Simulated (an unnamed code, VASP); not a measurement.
Two plane-wave programs on BaTiO3

```
CELL_PARAMETERS angstrom
2.81734 1.62659 2.30835
-2.81734 1.62659 2.30835
0.00000 -3.25318 2.30835
ATOMIC_POSITIONS crystal
Ba 0.99765 0.99765 0.99765
Ti 0.48661 0.48661 0.48661
O 0.50955 0.50955 0.01583
O 0.01583 0.50955 0.50955
O 0.50955 0.01583 0.50955
```

Alike in both runs: functional PBEsol; k mesh 9 × 9 × 9; occupations gaussian, width 0.02 eV; no spin polarisation.

The unnamed code relaxed the structure, and its values are those at the end. VASP's run is a single point on that final structure, the one shown.

```csv
,VASP,unnamed code
version,VASP 6.6.1,unnamed code
potentials or method,"VASP PAW PBE potentials, release 64 (Ba_sv, Ti_sv, O)","scalar-relativistic, plane waves, PAW"
plane-wave cutoff (eV),600,420
valence electrons in the cell,40,40
```

```csv
,VASP,unnamed code,unnamed code less VASP
gap on the k mesh at the Fermi level (eV),2.30,2.35,+0.058
least direct gap on the mesh (eV),2.61,2.63,+0.015
pressure (GPa),1.8,0.0,-1.80
rms of the force components (eV/Å),0.022,0.000,-0.0217
```

VASP's potentials were made for PBE, not for PBEsol. The functional is the same, so the differences come from potentials, cutoffs and numerics.

Spin-orbit coupling is off throughout.

Cost of the runs:

|  | unnamed code | VASP |
| --- | --- | --- |
| wall time | 236 s | not given |
| run on | 1 thread | 1 core |
| processor | Intel Xeon Platinum 8259CL (Skylake/Cascade Lake) | virtual AMD Turin |
| launch command | `dft run input.yaml --threads 1 --pin off --max-ram 3072MiB --backend cpu --events-out ev --progress --plain --runs-dir out` | `mpirun -np 1 vasp_std > vasp.out` |

Each time is that of a single run on a host shared with other jobs, which can slow it. The unnamed code's time covers its whole relaxation, of 11 steps. The unnamed code was a development build. These times show the scale of the cost.
